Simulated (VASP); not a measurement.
# AlAs in VASP: notebook, part 2 of 2

VASP 6.6.1.

## 4. Single point, PBE+D3(BJ) (layers slid over each other)

INCAR

```
SYSTEM = AlAs
  ALGO = Normal
  DIPOL = 0.5 0.5 0.377
  EDIFF = 1E-6
  ENCUT = 400
  GGA = PE
  GGA_COMPAT = .False.
  IDIPOL = 3
  ISIF = 2
  ISMEAR = 0
  IVDW = 12
  LASPH = .True.
  LCHARG = .False.
  LDIPOL = .True.
  LREAL = .False.
  LWAVE = .False.
  NBANDS = 16
  NELM = 120
  NELMDL = -8
  PREC = Accurate
  SIGMA = 0.05
```

KPOINTS

```
k-points
0
Gamma
  9 9 1
  0 0 0
```

POSCAR

```
AlAs
1.0
    4.0381638196      0.0000000000      0.0000000000
   -2.0190819098      3.4971524524      0.0000000000
    0.0000000000      0.0000000000     18.4172774201
Al As
2 2
Direct
    0.3333333333      0.6666666667      0.2692384220
    0.8888888889      0.4444444444      0.5096995178
    0.6666666667      0.3333333333      0.2443357885
    0.5555555556      0.7777777778      0.4847968843
```

Potentials or basis: VASP PAW PBE potentials, release 64 (Al, As).

On the command line:

```sh
$ cat potpaw_PBE.64/Al/POTCAR potpaw_PBE.64/As/POTCAR > POTCAR
$ mpirun -np 1 vasp_std > vasp.out
```

OUTCAR:

```text
SYSTEM = AlAs
   EDIFF = 1E-6
   ENCUT = 400
   GGA = PE
   ISIF = 2
   ISMEAR = 0
   IVDW = 12
   LASPH = .True.
   LREAL = .False.
   NELM = 120
   NELMDL = -8
   PREC = Accurate
 IVDW          = 12

 ion  position               nearest neighbor table
   1  0.333  0.667  0.269-   3 2.38   3 2.38   3 2.38
   2  0.889  0.444  0.510-   4 2.38   4 2.38   4 2.38
   3  0.667  0.333  0.244-   1 2.38   1 2.38   1 2.38
   4  0.556  0.778  0.485-   2 2.38   2 2.38   2 2.38

  LATTYP: Found a hexagonal cell.
 ALAT       =     4.0381638196
 C/A-ratio  =     4.5608049210

  Lattice vectors:

 A1 = (   4.0381638196,   0.0000000000,   0.0000000000)
 A2 = (  -2.0190819098,   3.4971524524,   0.0000000000)
 A3 = (   0.0000000000,   0.0000000000,  18.4172774201)

Analysis of symmetry for initial positions (statically):
=====================================================================
 Subroutine PRICEL returns:
 Original cell was already a primitive cell.

 Routine SETGRP: Setting up the symmetry group for a
 hexagonal supercell.

 Subroutine GETGRP returns: Found  2 space group operations
 (whereof  2 operations were pure point group operations)
 out of a pool of 24 trial point group operations.

The static configuration has the point symmetry C_1h.

Analysis of symmetry for dynamics (positions and initial velocities):
=====================================================================
 Subroutine PRICEL returns:
 Original cell was already a primitive cell.

 Routine SETGRP: Setting up the symmetry group for a
 hexagonal supercell.

 Subroutine GETGRP returns: Found  2 space group operations
 (whereof  2 operations were pure point group operations)
 out of a pool of 24 trial point group operations.

The dynamic configuration has the point symmetry C_1h.

 Subroutine INISYM returns: Found  2 space group operations
 (whereof  2 operations are pure point group operations),
 and found     1 'primitive' translations
[... 123 lines left out ...]
   GGA     = PE    functional components
   LHFCALC =     F    Hartree Fock is set to
   AEXX    =    0.0000 exact exchange contribution
   IVDW    =    12    specifies the selected vdW correction
   LEPSILON=     F    determine dielectric tensor
   LRPA    =     F    only Hartree local field effects (RPA)
 non-spin polarized calculation
 Gauss-broadening in eV      SIGMA  =   0.05
  energy-cutoff  :      400.00
  volume of cell :      260.09
 maximum number of plane-waves:      4789
   NGX = 13   NGY = 13   NGZ = 61

 number of electron      15.9999999 magnetization

 dipolmoment           0.000000      0.000000     -0.138936 electrons x Angstroem

 Free energy of the ion-electron system (eV)
  ---------------------------------------------------
  ext. energy  EPLUGINS =         0.00000000
  ---------------------------------------------------
  free energy    TOTEN  =       -16.80483544 eV

  energy without entropy =      -16.80483544  energy(sigma->0) =      -16.80483544

 E-fermi :  -1.3721     XC(G=0):  -4.1238

 val. band max:       -1.6325559982   @ k =   0.3333   0.3333   0.0000
 cond. band min:      -0.7161561693   @ k =   0.0000   0.0000   0.0000
 fundamental gap:      0.9163998288
 Fermi energy:        -1.3721307805

 k-point     1 :       0.0000    0.0000    0.0000
  band No.  band energies     occupation
      1     -13.4355      2.00000
      2     -12.4687      2.00000
      3      -4.8030      2.00000
      4      -3.5163      2.00000
      5      -3.0885      2.00000
      6      -3.0822      2.00000
[... 433 lines left out ...]
      3      -7.4479      2.00000
      4      -6.4973      2.00000
      5      -5.3851      2.00000
      6      -4.4267      2.00000
[... 8 lines left out ...]
     15       4.2488      0.00000
     16       4.7607      0.00000

 [... further k-points ...]

------------------------ aborting loop because EDIFF is reached ----------------------------------------

 vacuum level on the upper side and lower side of the slab       (xc-potential included)        -0.919         0.684

 Edisp (eV)   -0.68725

 E8    (eV) :    -0.3073

  FORCE on cell =-STRESS in cart. coord.  units (eV):
  Direction    XX          YY          ZZ          XY          YZ          ZX
  --------------------------------------------------------------------------------------
  -------------------------------------------------------------------------------------
  Total       0.04783     0.14130    -0.76670    -0.08094    -0.06269    -0.10858
  in kB       0.29466     0.87040    -4.72293    -0.49860    -0.38617    -0.66887
  external pressure =       -1.19 kB  Pullay stress =        0.00 kB

 VOLUME and BASIS-vectors are now :
 -----------------------------------------------------------------------------
  energy-cutoff  :      400.00
  volume of cell :      260.09
      direct lattice vectors                 reciprocal lattice vectors
     4.038163820  0.000000000  0.000000000     0.247637304  0.142973464  0.000000000
    -2.019081910  3.497152452  0.000000000     0.000000000  0.285946928  0.000000000
     0.000000000  0.000000000 18.417277420     0.000000000  0.000000000  0.054296842

 POSITION                                       TOTAL-FORCE (eV/Angst)
 -----------------------------------------------------------------------------------
     -0.00000      2.33143      4.95864         0.019842      0.011456      0.154255
      2.69211      1.55429      9.38728        -0.009150     -0.005283     -0.067696
      2.01908      1.16572      4.50000         0.005696      0.003289      0.023910
      0.67303      2.72001      8.92864        -0.016389     -0.009462     -0.110469
 -----------------------------------------------------------------------------------
    total drift:                               -0.000045     -0.000026     -0.000177

  FREE ENERGIE OF THE ION-ELECTRON SYSTEM (eV)
  ---------------------------------------------------
  free  energy   TOTEN  =       -17.4920869945 eV

  energy  without entropy=      -17.4920869945  energy(sigma->0) =      -17.49208699

 vacuum level on the upper side and lower side of the slab         2.224         4.000
```

OSZICAR:

```text
N       E                     dE             d eps       ncg     rms          rms(c)
DAV:   1     0.616579559335E+02    0.61658E+02   -0.41108E+03   800   0.565E+02
DAV:   2    -0.103670083214E+02   -0.72025E+02   -0.64849E+02  1152   0.110E+02
DAV:   3    -0.174947014763E+02   -0.71277E+01   -0.70394E+01  1104   0.372E+01
[... 15 lines left out ...]
DAV:  19    -0.168046782737E+02   -0.68351E-04   -0.21978E-06  1152   0.663E-03    0.324E-03
DAV:  20    -0.168047970651E+02   -0.11879E-03   -0.76599E-06  1008   0.898E-03    0.206E-03
DAV:  21    -0.168048143446E+02   -0.17279E-04   -0.90522E-07   872   0.305E-03    0.122E-03
DAV:  22    -0.168048346169E+02   -0.20272E-04   -0.12332E-06   976   0.345E-03    0.727E-04
DAV:  23    -0.168048354417E+02   -0.82478E-06   -0.46166E-08   808   0.793E-04
   1 F= -.17492087E+02 E0= -.17492087E+02  d E =-.115126E-14
```

stdout:

```text
POSCAR found type information on POSCAR AlAs
 POSCAR found :  2 types and       4 ions
 scaLAPACK will be used
 LDA part: xc-table for (Slater+PW92), standard interpolation
 POSCAR, INCAR and KPOINTS ok, starting setup
 FFT: planning ... GRIDC
 FFT: planning ... GRID_SOFT
 FFT: planning ... GRID
 WAVECAR not read
 entering main loop
```

It took 3.5 min on 1 thread of Intel Xeon 8481C, shared host; peak memory 0.32 GiB.

What came out:

| Quantity | Value |
| --- | --- |
| Free energy | -17.4921 eV |
| Largest force | 0.156 eV/Å |
| Band gap on the k mesh | 0.92 eV (least direct gap 1.21 eV) |
| Dispersion energy per atom | -0.172 eV |

Forces on the atoms (eV/Å):
```
Al   0.020  0.011  0.154
Al  -0.009 -0.005 -0.068
As   0.006  0.003  0.024
As  -0.016 -0.009 -0.110
```

Caveat: the cell differs from its parent crystal (layers slid over each other).

## 5. Summary

```tsv
cell	gap on the mesh (eV)	largest force (eV/Å)
as given, atomic positions A	0.98	0.12
as given, atomic positions B	0.91	0.15
as given, atomic positions C	0.92	0.16
```

Alike in all rows: task single point; level PBE+D3(BJ); potentials or basis VASP PAW PBE potentials, release 64 (Al, As); no spin polarisation; k mesh 9 × 9 × 1; cutoff (eV) 400; smearing gaussian 0.05 eV.

Total energies depend on the potentials used, so only differences within one code and one set of settings carry meaning.
